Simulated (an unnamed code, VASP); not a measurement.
## La in VASP and in the unnamed code

```
CELL_PARAMETERS angstrom
3.77000 0.00000 0.00000
-1.88500 3.26492 0.00000
0.00000 0.00000 12.15900
ATOMIC_POSITIONS crystal
La 0.66667 0.33333 0.25000
La 0.33333 0.66667 0.75000
La 0.00000 0.00000 0.50000
La 0.00000 0.00000 0.00000
```

Alike in both runs: functional PBEsol; k mesh 8 × 8 × 3; occupations fermi-dirac, width 0.05 eV; no spin polarisation.

|  | VASP | unnamed code |
| --- | --- | --- |
| version | VASP 6.6.1 | unnamed code |
| potentials or method | VASP PAW PBE potentials, release 64 (La) | unnamed-code PAW |
| plane-wave cutoff (eV) | 500 | 420 |
| valence electrons in the cell | 44 | 44 |
| task | single point | band structure |

|  | VASP | unnamed code | unnamed code less VASP |
| --- | --- | --- | --- |
| gap on the k mesh at the Fermi level (eV) | none | none | - |
| pressure (GPa) | -2.3 | -2.3 | -0.04 |

VASP's potentials were made for PBE, not for PBEsol. A gap of «none» marks a metal or a gap that the smearing closes. With one functional, cell and mesh, what is left measures potentials, basis and numerics.

Spin-orbit coupling is off throughout.

How long it took:

- unnamed code: 20 s of wall time on 2 threads of an Arm Neoverse V2, started by `dft run input.yaml --threads 2 --pin off --max-ram 5632MiB --backend cpu --events-out ev --progress --plain --runs-dir out`.

Each run was timed once on a shared host, so it is rough. A run may also have computed things that aren't shown. The unnamed code was a development build.
